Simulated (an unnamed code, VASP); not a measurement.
## Li: VASP beside the unnamed code

```
Li
1.0
     4.37522    0.00000    0.00000
     0.00000    4.37522    0.00000
     0.00000    0.00000    4.46157
Li
4
Direct
  0.90145 0.66264 0.00000
  0.33736 0.90145 0.50000
  0.09855 0.33736 0.00000
  0.66264 0.09855 0.50000
```

Alike in both runs: task single point; functional PBE; k mesh 4 × 4 × 4; occupations gaussian, width 0.1 eV; no spin polarisation.

|  | VASP | unnamed code |
| --- | --- | --- |
| version | VASP 6.6.1 | unnamed code |
| potentials or method | VASP PAW PBE potentials, release 64 (Li_sv) | scalar-relativistic, plane waves, PAW |
| plane-wave cutoff (eV) | 520 | 420 |
| valence electrons in the cell | 12 | 12 |

|  | VASP | unnamed code | unnamed code less VASP |
| --- | --- | --- | --- |
| gap on the k mesh at the Fermi level (eV) | none | none | - |
| rms of the force components (eV/Å) | 1.761 | 1.787 | +0.0263 |

Atom by atom the forces differ by 0.026 eV/Å (rms over components). A gap of «none» marks a metal or a gap that the smearing closes. The functional is the same, so the differences come from potentials, cutoffs and numerics.

Noted on VASP's run: the cutoff is under 1.25 times that of the potentials, so the pressure is a little rough.

Cost of the runs:

|  | VASP | unnamed code |
| --- | --- | --- |
| wall time | not given | 0.75 s |
| run on | 1 core | 1 thread |
| processor | Intel Xeon 6975P-C (Granite Rapids) | Arm Neoverse V2 |
| launch command | `mpirun -np 1 vasp_std > vasp.out` | `dft run input.yaml --threads 1 --pin off --max-ram 2560MiB --backend cpu --events-out ev --progress --plain --runs-dir out` |

Each time is that of a single run on a host shared with other jobs, which can slow it. A time includes anything else that the run computed. The unnamed code was a development build. These times show the scale of the cost.
